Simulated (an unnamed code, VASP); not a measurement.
**InSe: VASP beside the unnamed code**

```xyz
4
Lattice="2.0437 1.1799 9.3141 -2.0437 1.1799 9.3141 0.0000 -2.3598 9.3141" Properties=species:S:1:pos:R:3 pbc="T T T"
In    0.0000    0.0000    2.9801
In    0.0000    0.0000    0.1544
Se    0.0000    0.0000   17.5095
Se    0.0000    0.0000   22.8814
```

Alike in both runs: functional PBE; k mesh 12 × 12 × 12; occupations gaussian, width 0.02 eV; no spin polarisation.

The unnamed code relaxed the structure, and its values are those at the end. VASP's run is a single point on that final structure, the one shown.

```csv
,VASP,unnamed code
version,VASP 6.6.1,unnamed code
potentials or method,"VASP PAW PBE potentials, release 64 (In_d, Se)","scalar-relativistic, plane waves, PAW"
plane-wave cutoff (eV),520,420
valence electrons in the cell,38,58
```

|  | VASP | unnamed code | unnamed code less VASP |
| --- | --- | --- | --- |
| gap on the k mesh at the Fermi level (eV) | 0.76 | 0.77 | +0.011 |
| least direct gap on the mesh (eV) | 0.76 | 0.77 | +0.011 |
| pressure (GPa) | 0.0 | 0.0 | -0.03 |
| rms of the force components (eV/Å) | 0.008 | 0.000 | -0.0073 |

With one functional, cell and mesh, what is left measures potentials, basis and numerics. VASP's potentials hold 38 valence electrons a cell and the unnamed code's 58, so a difference there can come from the potentials and not from the codes.

Run times:

- unnamed code: 60 s of wall time on 4 threads of an Arm Neoverse V1, started by `dft run input.yaml --threads 4 --pin off --max-ram 8192MiB --backend cpu --events-out ev --progress --plain --runs-dir out`.

Each run was timed once on a shared host, so it is rough. The unnamed code's time covers its whole relaxation, of 2 steps. The unnamed code was a development build.
